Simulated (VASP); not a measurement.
**Cr: single point with LDA**

Crystal: Cr.

```xyz
2
Lattice="2.3692 0.0000 0.0000 -1.1846 2.0518 0.0000 0.0000 0.0000 4.2263" Properties=species:S:1:pos:R:3 pbc="T T T"
Cr    0.0000    1.3679    1.0566
Cr    1.1846    0.6839    3.1697
```

This cell differs from its parent crystal: volume scaled by 0.92.

| Quantity | Value |
| --- | --- |
| Program | VASP 6.6.1 |
| Task | single point |
| Functional | LDA |
| Potentials or basis | VASP PAW LDA potentials, release 64 (Cr_pv) |
| Cutoff | 520 eV |
| k mesh | 17 × 17 × 8 |
| Occupations | fermi-dirac, width 0.1 eV |
| Spin | no spin polarisation |

- Pressure: 27.4 GPa
- Band gap on the k mesh: zero (band 12 reaches 13.47 eV, above the bottom of band 13 at 11.90 eV)

Stress tensor (GPa, compression positive):
```
28.36  0.00  0.00
 0.00 28.36  0.00
 0.00  0.00 25.61
```

Levels at points of the mesh, in eV from the Fermi level:
```tsv
k point	band 8	band 9	band 10	band 11	band 12	band 13	band 14	band 15	band 16	band 17
(0.00, 0.00, 0.00)	-4.59	-1.48	-0.50	-0.50	-0.08	-0.08	0.13	1.22	1.22	2.63
(0.00, 0.00, 0.50)	-5.80	-1.89	-1.89	-0.47	-0.47	-0.47	-0.47	2.15	2.15	2.15
```

Wall time 36 s on 1 thread of Intel(R) Xeon(R) Platinum 8488C (Sapphire Rapids), on a shared host, peak memory 0.16 GiB.

Caveat: the run has no spin polarisation. Spin polarisation is off, so any magnetic state and its effect on volume and gap are missing.
